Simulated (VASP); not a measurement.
MnO:

```
Mn O
1.0
     0.00000    2.22200    2.22200
     2.22200    0.00000    2.22200
     2.22200    2.22200    0.00000
Mn O
1 1
Direct
  0.00000 0.00000 0.00000
  0.50000 0.50000 0.50000
```

Base run:

| Quantity | Value |
| --- | --- |
| Program | VASP 6.6.1 |
| Functional | LDA |
| Potentials or basis | VASP PAW LDA potentials, release 64 (Mn_pv, O) |
| Cutoff | 600 eV |
| k mesh | 7 × 7 × 7 |
| Occupations | gaussian, width 0.05 eV |
| Spin | collinear spin, ferromagnetic start |
| Starting moments | [5.0, 0.0] μB |
| Hubbard terms | Mn d U = 6.0 eV |

Its results: band gap on the k mesh 0.72 eV (least direct gap 2.73 eV); pressure -4.0 GPa.

Task: The run is repeated on the same cell with these changes: spin from collinear spin, ferromagnetic start to no spin polarisation; further incar settings from ALGO = Normal; EDIFF = 1e-06; NBANDS = 20 to ALGO = Normal; EDIFF = 1e-06; NBANDS = 16. What comes out?

Result: Band gap on the k mesh zero (an odd number of electrons rules out a gap without spin polarisation); pressure -37.3 GPa.

Caveats: the cell stands under tension; an odd mesh through Γ misses points on the zone boundary, where band edges can lie (at least some runs); a cell with one magnetic atom can't hold antiferromagnetic order, which such compounds often take (at least some runs); an odd number of electrons without spin polarisation forces a metal (at least some runs); a magnetic or distorted state may lie lower (at least some runs); U without spin polarisation on a metal has little footing (at least some runs).

Time and hardware: of two timed runs behind this (LDA+U single point; inputs of 2 atoms), the shorter took 11 s of wall time and the longer 18 s, on one MPI rank of Intel Xeon 8481C. Launch command: `mpirun -np 1 vasp_std > vasp.out`. The hosts were shared, so the times are rough.
